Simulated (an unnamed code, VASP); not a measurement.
ReF3: VASP beside the unnamed code

File INCAR:

```
SYSTEM = ReF3
PREC = Accurate
ENCUT = 700
EDIFF = 1E-6
ISMEAR = 0
SIGMA = 0.05
LREAL = .False.
LASPH = .True.
NELM = 200
ALGO = Normal
ISIF = 2
LWAVE = .False.
LCHARG = .False.
LMAXMIX = 4
LDAU = .True.
LDAUTYPE = 2
LDAUL = 2 -1
LDAUU = 2 0
LDAUJ = 0 0
LDAUPRINT = 1
GGA = PE
NBANDS = 26
GGA_COMPAT = .False.
```

The input KPOINTS:

```
regular mesh
0
Gamma
  8 8 8
  0 0 0
```

File POSCAR:

```
ReF3
1.0
    4.1092632574      0.0000000000      0.0000000000
    0.0000000000      4.1092632574      0.0000000000
    0.0000000000      0.0000000000      4.1092632574
Re F
1 3
Direct
    0.0000000000      0.0000000000      0.0000000000
    0.5000000000      0.0000000000      0.0000000000
    0.0000000000      0.0000000000      0.5000000000
    0.0000000000      0.5000000000      0.0000000000
```

Input for the unnamed code:

```yaml
crystal:
  lattice:
    - [4.1092632574, 0.0, 0.0]
    - [0.0, 4.1092632574, 0.0]
    - [0.0, 0.0, 4.1092632574]
  atoms:
    - { symbol: Re, position: [0.0, 0.0, 0.0] }
    - { symbol: F, position: [0.5, 0.0, 0.0] }
    - { symbol: F, position: [0.0, 0.0, 0.5] }
    - { symbol: F, position: [0.0, 0.5, 0.0] }
basis:
  ecutwfc: 420
  ecutrho_ratio: 4
kpoints:
  mp_grid: { grid: [8, 8, 8] }
hamiltonian:
  xc: pbe
  hubbard: { sites: [{ species: Re, l: d, u_eff: 2.0 }] }
scf:
  occupations: { method: gaussian, width: 0.05 }
output:
  forces: true
  stress: true
  eigenvalues: true
  populations: true
  hubbard: { sites: [{ species: Re, l: d }] }
```

Alike in both runs: task single point; functional PBE; k mesh 8 × 8 × 8; occupations gaussian, width 0.05 eV; no spin polarisation; Hubbard terms Re d U = 2.0 eV.

```csv
,VASP,unnamed code
version,VASP 6.6.1,unnamed code
potentials or method,"VASP PAW PBE potentials, release 64 (Re_sv_GW, F)","scalar-relativistic, plane waves, PAW"
plane-wave cutoff (eV),700,420
valence electrons in the cell,36,36
```

|  | VASP | unnamed code | unnamed code less VASP |
| --- | --- | --- | --- |
| gap on the k mesh at the Fermi level (eV) | none | none | - |
| pressure (GPa) | -4.5 | -4.7 | -0.25 |

The programs project onto different local orbitals, so the same U acts differently, and such runs can settle in different states. A gap of «none» marks a metal or a gap that the smearing closes. The unnamed code's warnings: filled band counts differ across k points.

Neither program's run includes spin-orbit coupling.

Run times:

- unnamed code: 2.6 s of wall time on 2 threads of an Arm Neoverse V2, started by `dft run input.yaml --threads 2 --pin off --max-ram 2662MiB --backend cpu --events-out ev --progress --plain --runs-dir out`.

Each time is that of a single run on a host shared with other jobs, which can slow it. A time includes anything else that the run computed. The unnamed code was a development build. These times show the scale of the cost.
